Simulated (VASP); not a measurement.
Here is a VASP 6.6.1 calculation.

POSCAR

```
Zn12HSe12
1.0
    0.0000000000      5.6333730000      5.6333730000
    5.6333730000      0.0000000000      5.6333730000
    8.4500590000      8.4500590000      0.0000000000
Zn Se H
12 12 1
Direct
    0.0066320000      0.9968510000      0.9912840000
    0.0139740000      0.9768180000      0.6656740000
    0.4904830000      0.5002030000      0.3315520000
    0.9648640000      0.1018370000      0.3054800000
    0.5111730000      0.4956760000      0.9919970000
    0.4912700000      0.5031760000      0.6624910000
    0.9843620000      0.4617280000      0.0625550000
    0.5067610000      0.9866960000      0.3205690000
    0.0187190000      0.5017340000      0.6647530000
    0.5193690000      0.9913760000      0.9762770000
    0.0161850000      0.5010960000      0.3438520000
    0.5029150000      0.9876760000      0.6590120000
    0.1517120000      0.1017920000      0.0700320000
    0.1279810000      0.1192380000      0.7450490000
    0.6318910000      0.6141120000      0.4139350000
    0.1342080000      0.1200600000      0.4179970000
    0.6212940000      0.6235260000      0.0808440000
    0.6335120000      0.6129510000      0.7453540000
    0.1386470000      0.6239800000      0.0922790000
    0.6049090000      0.1204700000      0.4129890000
    0.1185460000      0.6051430000      0.7773230000
    0.6291240000      0.1158520000      0.0716020000
    0.1202330000      0.6534860000      0.4204770000
    0.6362110000      0.1219860000      0.7298920000
    0.8740170000      0.3654610000      0.2384300000
```

The input INCAR.step1:

```
SYSTEM = Zn12HSe12
PREC = Accurate ; ENCUT = 400
EDIFF = 1E-5 ; ISMEAR = -1
SIGMA = 0.05 ; LREAL = .False.
LASPH = .True. ; NELM = 120
ALGO = Normal ; ISIF = 2
LWAVE = .True. ; LCHARG = .False.
GGA = PE ; NELECT = 218.0
ISYM = 0 ; NBANDS = 126
GGA_COMPAT = .False.
```

INCAR.step2

```
SYSTEM = Zn12HSe12
PREC = Accurate ; ENCUT = 400
EDIFF = 1E-6 ; ISMEAR = -1
SIGMA = 0.05 ; LREAL = .False.
LASPH = .True. ; NELM = 120
ALGO = Normal ; ISIF = 2
LWAVE = .False. ; LCHARG = .False.
GGA = PE ; LHFCALC = .True.
HFSCREEN = 0.2079 ; PRECFOCK = Fast
ISTART = 1 ; NELECT = 218.0
ISYM = 0 ; NBANDS = 126
GGA_COMPAT = .False.
```

File KPOINTS:

```
Automatic mesh
0
Gamma
  1 1 1
  0.25 0.25 0.25
```

Potentials or basis: VASP PAW PBE potentials, release 64 (Zn, Se, H).

Launch:

```bash
$ cat potpaw_PBE.64/Zn/POTCAR potpaw_PBE.64/Se/POTCAR potpaw_PBE.64/H/POTCAR > POTCAR
$ cp INCAR.step1 INCAR
$ mpirun -np 1 vasp_std > vasp.out
$ cp INCAR.step2 INCAR
$ mpirun -np 1 vasp_std > vasp.out
```

Problem. Estimate the largest force.

Solution. 0.086 eV/Å.

Forces in eV/Å, atoms in the order of the input:
```
Zn   0.018  0.017 -0.036
Zn  -0.008  0.002 -0.018
Zn   0.009  0.009  0.000
Zn   0.002  0.023 -0.047
Zn   0.003  0.013 -0.030
Zn   0.019  0.007 -0.024
Zn  -0.055 -0.064  0.015
Zn   0.003  0.002 -0.036
Zn   0.014  0.004 -0.041
Zn   0.026  0.025  0.000
Zn   0.027  0.015 -0.028
Zn   0.003  0.024 -0.011
Se  -0.034 -0.011 -0.005
Se   0.008 -0.033  0.030
Se   0.020  0.007  0.018
Se   0.017  0.024  0.034
Se  -0.016 -0.063  0.017
Se  -0.016  0.000  0.025
Se  -0.019 -0.018  0.043
Se  -0.019  0.012  0.005
Se  -0.019 -0.006  0.023
Se   0.002  0.003  0.045
Se  -0.014 -0.040  0.000
Se   0.003 -0.003  0.029
H    0.026  0.050 -0.007
```

Caveat: the k points lie up to 0.97 Å⁻¹ apart; the cell carries a net charge on a neutralising background, which shifts energy and pressure; the PAW data sets were made with another functional, which shifts forces and pressure a little.

The HSE06 single point behind this (25 atoms in its input) took 18 min on one MPI rank of Intel Xeon Platinum 8375C (Ice Lake). The host was shared with other jobs.
